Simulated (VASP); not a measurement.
LiSc (CsCl type): single point with PBE

Crystal: LiSc (CsCl type).

```
CELL_PARAMETERS angstrom
3.48652 0.00000 0.00000
0.00000 3.48652 0.00000
0.00000 0.00000 3.48652
ATOMIC_POSITIONS crystal
Li 0.00000 0.00000 0.00000
Sc 0.50000 0.50000 0.50000
```

```
Program             : VASP 6.6.1
Task                : single point
Functional          : PBE
Potentials or basis : VASP PAW PBE potentials, release 64 (Li_sv, Sc_sv)
Cutoff              : 520 eV
k mesh              : 11 × 11 × 11
Occupations         : fermi-dirac, width 0.05 eV
Spin                : no spin polarisation
```

```json
{
 "Band gap on the k mesh": "zero (bands 7 and 8 overlap by 0.86 eV)"
}
```

Levels at points of the mesh, in eV from the Fermi level:
| k point | band 3 | band 4 | band 5 | band 6 | band 7 | band 8 | band 9 | band 10 | band 11 | band 12 |
| --- | --- | --- | --- | --- | --- | --- | --- | --- | --- | --- |
| (0.00, 0.00, 0.00) | -28.56 | -28.56 | -28.56 | -4.54 | 0.00 | 0.00 | 2.49 | 2.49 | 2.49 | 5.97 |

Wall time 19 s on 1 thread of Intel(R) Xeon(R) Platinum 8488C (Sapphire Rapids) (shared host), peak memory 0.17 GiB.
